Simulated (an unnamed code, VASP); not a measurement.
# Tc: VASP beside the unnamed code

The input INCAR:

```
SYSTEM = Tc
PREC = Accurate
ENCUT = 520
EDIFF = 1E-6
ISMEAR = -1
SIGMA = 0.08
LREAL = .FALSE.
LASPH = .TRUE.
NELM = 100
ALGO = Normal
ISIF = 2
LWAVE = .FALSE.
LCHARG = .FALSE.
GGA = CA
NBANDS = 20
```

KPOINTS

```
Automatic mesh
0
G
  17 17 9
  0 0 0
```

Contents of POSCAR:

```
Tc
1.0
    2.6852001670      0.0000000000      0.0000000000
   -1.3426000835      2.3254515589      0.0000000000
    0.0000000000      0.0000000000      4.3980000000
Tc
2
Direct
    0.3333333333      0.6666666667      0.2500000000
    0.6666666667      0.3333333333      0.7500000000
```

Input for the unnamed code:

```yaml
crystal:
  lattice:
    - [2.685200167, 0.0, 0.0]
    - [-1.3426000835, 2.3254515589, 0.0]
    - [0.0, 0.0, 4.398]
  atoms:
    - { symbol: Tc, position: [0.3333333333, 0.6666666667, 0.25] }
    - { symbol: Tc, position: [0.6666666667, 0.3333333333, 0.75] }
kpoints:
  mp_grid: { grid: [17, 17, 9] }
  band_path:
    path:
      - [0.0, 0.0, 0.0]
      - [0.5, 0.0, 0.0]
      - [0.3333333333, 0.3333333333, 0.0]
      - [0.0, 0.0, 0.0]
      - [0.0, 0.0, 0.5]
      - [0.5, 0.0, 0.5]
      - [0.3333333333, 0.3333333333, 0.5]
      - [0.0, 0.0, 0.5]
      - [0.5, 0.0, 0.5]
    npoints: 5
scf:
  occupations: { method: fermi_dirac, width: 0.08 }
hamiltonian:
  xc: lda
  pseudopotentials: { kind: all_electron, lapw: { basis_error: 0.001 } }
output:
  forces: true
  stress: true
  eigenvalues: true
```

Change from the starting cell: equal xx and yy strain of -2 %.

Alike in both runs: task single point; functional LDA; k mesh 17 × 17 × 9; occupations fermi-dirac, width 0.08 eV; no spin polarisation.

```csv
,VASP,unnamed code
version,VASP 6.6.1,unnamed code
potentials or method,"VASP PAW LDA potentials, release 64 (Tc_pv), cutoff 520 eV","all-electron LAPW, scalar-relativistic"
```

|  | VASP | unnamed code | unnamed code less VASP |
| --- | --- | --- | --- |
| pressure (GPa) | 1.3 | 1.3 | -0.07 |
| traceless stress, the component that is largest in VASP (GPa) | -6.40 | -6.40 | +0.001 |

LDA's correlation is that of Perdew and Zunger in VASP and of Perdew and Wang (1992) in the unnamed code. The unnamed code ran all-electron here, and VASP with PAW potentials.

Run times:

|  | VASP | unnamed code |
| --- | --- | --- |
| wall time | not given | 45 s |
| run on | 1 core | 1 thread |
| processor | Intel Xeon 8259CL | Intel Xeon Platinum 8375C (Ice Lake) |
| launch command | `mpirun -np 1 vasp_std > vasp.out` | `dft run input.yaml --threads 1 --pin off --max-ram 3072MiB --backend cpu --events-out ev --progress --plain --runs-dir out` |

Each run was timed once on a host shared with other jobs, which can slow it. A time includes anything else that the run computed. The unnamed code was a development build. These times show the scale of the cost.
